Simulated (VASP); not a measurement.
Write the native input for VASP 6.6.1 that does the following.

* Task: single point
* Functional: r2SCAN
* Dispersion: D4
* Potentials or basis: VASP PAW PBE potentials, release 64 (Cu)
* Cutoff: 660 eV
* k mesh: 14 × 14 × 14
* Occupations: methfessel-paxton, width 0.1 eV
* Spin: no spin polarisation
* Dipole correction: no
* Further INCAR settings: ALGO = Normal; EDIFF = 1e-06; NBANDS = 12

Crystal: Cu.

```
Cu
1.0
     0.00000    1.78053    1.78053
     1.78053    0.00000    1.78053
     1.78053    1.78053    0.00000
Cu
1
Direct
  0.00000 0.00000 0.00000
```

The input as run:

POSCAR

```
Cu
1.0
    0.0000000000      1.7805268636      1.7805268636
    1.7805268636      0.0000000000      1.7805268636
    1.7805268636      1.7805268636      0.0000000000
Cu
1
Direct
    0.0000000000      0.0000000000      0.0000000000
```

INCAR.step1

```
  PREC = Accurate
  ENCUT = 660
  ISMEAR = 1
  SIGMA = 0.1
  LREAL = False
  LASPH = True
  NELM = 120
  NBANDS = 12
  GGA = PE
  ALGO = Normal
  EDIFF = 1E-5
  LWAVE = True
  LCHARG = False
  GGA_COMPAT = False
```

INCAR.step2

```
  PREC = Accurate
  ENCUT = 660
  EDIFF = 1E-6
  ISMEAR = 1
  SIGMA = 0.1
  LREAL = False
  LASPH = True
  NELM = 120
  ALGO = Normal
  ISIF = 2
  LWAVE = False
  LCHARG = False
  METAGGA = R2SCAN
  LMIXTAU = True
  IVDW = 13
  VDW_S6 = 1.0
  VDW_S8 = 0.6018749
  VDW_A1 = 0.51559235
  VDW_A2 = 5.77342911
  NBANDS = 12
  ISTART = 1
  GGA_COMPAT = False
```

KPOINTS

```
Automatic mesh
0
Gamma
  14 14 14
```

Potentials or basis: VASP PAW PBE potentials, release 64 (Cu).

Command:

```console
$ cat potpaw_PBE.64/Cu/POTCAR > POTCAR
$ cp INCAR.step1 INCAR
$ mpirun -np 1 vasp_std > vasp.out
$ cp INCAR.step2 INCAR
$ mpirun -np 1 vasp_std > vasp.out
```

It gave:

The pressure is 0.4 GPa and the band gap on the k mesh is zero (an odd number of electrons rules out a gap without spin polarisation). The dispersion energy per atom is -0.201 eV.

Caveat: the PAW data sets were made with another functional, which shifts forces and pressure a little.

It took 98 s on 1 thread of Intel Xeon 8259CL, with other jobs on the host, peak memory 0.16 GiB.
